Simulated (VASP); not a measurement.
A run of VASP 6.6.1 is set up as follows.

INCAR

```
PREC = Accurate
ENCUT = 520
EDIFF = 1E-8
ISMEAR = 0
SIGMA = 0.01
LREAL = False
LASPH = True
NELM = 60
ALGO = Normal
ISIF = 2
LWAVE = False
LCHARG = True
GGA = PS
NBANDS = 20
IBRION = 8
NSW = 1
```

File KPOINTS:

```
regular mesh
0
Gamma
  12 12 1
```

Contents of POSCAR:

```
MoS2
1.0
    3.1091168899      0.0000000000      0.0000000000
   -1.5545584450      2.6925742100      0.0000000000
    0.0000000000      0.0000000000     18.1200000000
S Mo
2 1
Direct
    0.3333333333      0.6666666667      0.4133851658
    0.3333333333      0.6666666667      0.5866148342
    0.6666666667      0.3333333333      0.5000000000
```

Potentials or basis: VASP PAW PBE potentials, release 64 (S, Mo_sv).

Run with:

```sh
$ cat potpaw_PBE.64/S/POTCAR potpaw_PBE.64/Mo_sv/POTCAR > POTCAR
$ mpirun -np 1 vasp_std > vasp.out
```

Q: Predict the highest phonon frequency at Γ, LO-TO splitting left out.

A: 476 cm⁻¹.

Phonon frequencies in cm⁻¹ (negative: imaginary):
```tsv
q point	frequencies
(0.000, 0.000, 0.000)	0 0 0 288 288 390 390 408 476
```

Cost: the PBEsol phonon run behind this took 37 min (wall time) on one MPI rank of Intel Xeon 8259CL. The host was shared with other jobs, which can slow a run.
